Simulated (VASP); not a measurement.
Input of a VASP 6.6.1 run:

File INCAR:

```
PREC = Accurate ; ENCUT = 520
EDIFF = 1E-7 ; ISMEAR = 0
SIGMA = 0.05 ; LREAL = F
LASPH = T ; NELM = 100
ALGO = Normal ; ISIF = 2
LWAVE = F ; LCHARG = F
GGA = PE ; NBANDS = 14
```

The input KPOINTS:

```
regular mesh
0
Gamma
  10 10 10
```

Contents of POSCAR:

```
IrSe
1.0
    0.0143280510      2.7866991169      2.7634306628
    2.7924215499     -0.0034818778      2.7812405915
    2.7871173081      2.7992048038      0.0018223640
Ir Se
1 1
Direct
   -0.0255567685      0.0167402291      0.0017717762
    0.2755567685      0.2332597709      0.2482282238
```

Potentials or basis: VASP PAW PBE potentials, release 64 (Ir, Se).

The run is started by

```console
$ cat potpaw_PBE.64/Ir/POTCAR potpaw_PBE.64/Se/POTCAR > POTCAR
$ mpirun -np 1 vasp_std > vasp.out
```

Q: Estimate the pressure.

A: 3.4 GPa.

Q: Estimate the largest force.

A: 2.666 eV/Å.

Forces in eV/Å, atoms in the order of the input:
```
Ir  -1.543  1.838  1.163
Se   1.543 -1.838 -1.163
```

Caveat: the cell differs from its parent crystal (atoms moved at random and the cell strained at random); forces of over 1 eV/Å act on the atoms, so gaps and moduli don't describe the material at rest.

Time and hardware: the PBE single point behind this (2 atoms in its input) needed 2.8 min of wall time on one MPI rank of Intel Xeon 6975P-C (Granite Rapids). The host was shared, so the time is rough.
